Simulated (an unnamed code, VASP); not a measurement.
**Two plane-wave programs on AlP**

The input INCAR:

```
SYSTEM = AlP
PREC     = Accurate       ! precision mode
ENCUT    = 500            ! plane-wave cutoff, eV
EDIFF    = 1E-6           ! SCF threshold, eV
ISMEAR   = 0              ! smearing method
SIGMA    = 0.05           ! smearing width, eV
LREAL    = .False.        ! projectors in reciprocal space
LASPH    = .True.         ! aspherical terms in the spheres
NELM     = 120            ! most SCF steps
ALGO     = Normal         ! electronic algorithm
ISIF     = 2              ! what is computed and relaxed
LWAVE    = .False.        ! write WAVECAR
LCHARG   = .False.        ! write CHGCAR
GGA      = CA             ! functional
NBANDS   = 11             ! bands
GGA_COMPAT= .False.
```

Contents of KPOINTS:

```
Automatic mesh
0
Gamma
  10 10 10
  0 0 0
```

The input POSCAR:

```
AlP
1.0
    0.0000000000      2.6894881629      2.6894881629
    2.6894881629      0.0000000000      2.6894881629
    2.6894881629      2.6894881629      0.0000000000
Al P
1 1
Direct
    0.0000000000      0.0000000000      0.0000000000
    0.7500000000      0.7500000000      0.7500000000
```

Input for the unnamed code:

```yaml
crystal:
  lattice:
    - [0.0, 2.6894881629, 2.6894881629]
    - [2.6894881629, 0.0, 2.6894881629]
    - [2.6894881629, 2.6894881629, 0.0]
  atoms:
    - { symbol: Al, position: [0.0, 0.0, 0.0] }
    - { symbol: P, position: [0.75, 0.75, 0.75] }
basis:
  ecutwfc: 420
kpoints:
  mp_grid: { grid: [10, 10, 10] }
hamiltonian:
  xc: lda
  pseudopotentials: { kind: paw, paw: { folder: soft_1 } }
scf:
  occupations: { method: gaussian, width: 0.05 }
output:
  forces: true
  stress: true
  eigenvalues: true
```

Alike in both runs: task single point; functional LDA; k mesh 10 × 10 × 10; occupations gaussian, width 0.05 eV; no spin polarisation.

```csv
,VASP,unnamed code
version,VASP 6.6.1,unnamed code
potentials or method,"VASP PAW LDA potentials, release 64 (Al, P), cutoff 500 eV","scalar-relativistic, plane waves, PAW"
valence electrons in the cell,8,8
```

|  | VASP | unnamed code | unnamed code less VASP |
| --- | --- | --- | --- |
| gap on the k mesh at the Fermi level (eV) | 1.35 | 1.36 | +0.005 |
| least direct gap on the mesh (eV) | 3.50 | 3.49 | -0.016 |
| pressure (GPa) | 3.0 | 2.9 | -0.07 |

The unnamed code warns that its potentials were made for another functional, while VASP's fit it. LDA's correlation is that of Perdew and Zunger in VASP and of Perdew and Wang (1992) in the unnamed code.

How long it took:

|  | unnamed code | VASP |
| --- | --- | --- |
| wall time | 1.6 s | not given |
| run on | 1 thread | 1 core |
| processor | Arm Neoverse V2 | Intel Xeon 6975P-C (Granite Rapids) |
| launch command | `dft run input.yaml --threads 1 --pin off --max-ram 2048MiB --backend cpu --events-out ev --progress --plain --runs-dir out` | `mpirun -np 1 vasp_std > vasp.out` |

Each time is that of a single run on a host shared with other jobs, which can slow it. A time includes anything else that the run computed. The unnamed code was a development build.
